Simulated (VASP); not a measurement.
**Pd: relaxation of cell and atoms with PBEsol**

The system is Pd.

```
Pd
1.0
     2.60666    0.00000    0.00000
    -1.30333    2.25743    0.00000
     0.00000    0.00000    8.59851
Pd
4
Direct
  0.00000 0.00000 0.00000
  0.33333 0.66667 0.25000
  0.00000 0.00000 0.50000
  0.66667 0.33333 0.75000
```

This isn't the form of Pd at room conditions, which is fcc.

```yaml
Program: VASP 6.6.1
Task: relaxation of cell and atoms
Functional: PBEsol
Potentials_or_basis: VASP PAW PBE potentials, release 64 (Pd)
Cutoff: 600 eV
k_mesh: 18 × 18 × 6
Occupations: gaussian, width 0.1 eV
Spin: no spin polarisation
Target_pressure: 40 GPa
Dipole_correction: no
Further_INCAR_settings: ALGO = Fast; EDIFF = 1e-06; IBRION = 2; EDIFFG = -0.008; NSW = 70; ISIF = 3
```

```
Relaxed volume                                             : 12.70 Å³/atom
Relaxed cell                                               : a = 2.611 Å, b = 2.611 Å, c = 8.606 Å, α = 90.00°, β = 90.00°, γ = 120.00°
Space group after relaxing (to 0.1 Å)                      : P6_3/mmc (No. 194)
Energy change on relaxing (the run minimises the enthalpy) : -13.7 meV/atom
Ionic steps                                                : 5
Pressure after relaxing                                    : 40.0 GPa
```

The path:
```
step  energy change (eV)  largest force (eV/Å)  pressure (GPa)  volume (Å³)
   1              0.0000                0.0000           41.62        50.60
   2             -0.2233                0.0000           34.49        51.54
   3             -0.0530                0.0000           40.05        50.80
   4             -0.0548                0.0000           39.96        50.81
   5             -0.0547                0.0000           39.97        50.81
```

Final structure:
```
CELL_PARAMETERS angstrom
2.61107 0.00000 0.00000
-1.30554 2.26125 0.00000
0.00000 0.00000 8.60583
ATOMIC_POSITIONS crystal
Pd 0.00000 0.00000 0.00000
Pd 0.33333 0.66667 0.25000
Pd 0.00000 0.00000 0.50000
Pd 0.66667 0.33333 0.75000
```

Levels at points of the mesh, in eV from the Fermi level:
```csv
k point,band 17,band 18,band 19,band 20,band 21,band 22,band 23,band 24
"(0.00, 0.00, 0.00)",-1.95,-1.37,-1.37,-0.90,-0.90,-0.16,-0.16,0.46
"(0.50, 0.00, 0.00)",0.11,0.24,0.26,0.28,1.11,2.20,4.13,4.64
"(0.00, 0.00, 0.50)",-1.67,-1.67,-1.49,-1.49,-0.48,-0.48,-0.48,-0.48
"(0.50, 0.00, 0.50)",0.04,0.04,0.24,0.24,2.60,2.60,4.14,4.14
```

Run time: 5.4 min on 1 thread of Intel(R) Xeon(R) Platinum 8488C (Sapphire Rapids) (shared host), peak memory 0.32 GiB.

Caveat: the cell is relaxed towards a set pressure, so the run minimises the enthalpy, not the energy; the highest band is partly filled, so the run has too few bands; the PAW data sets were made with another functional, which shifts forces and pressure a little.
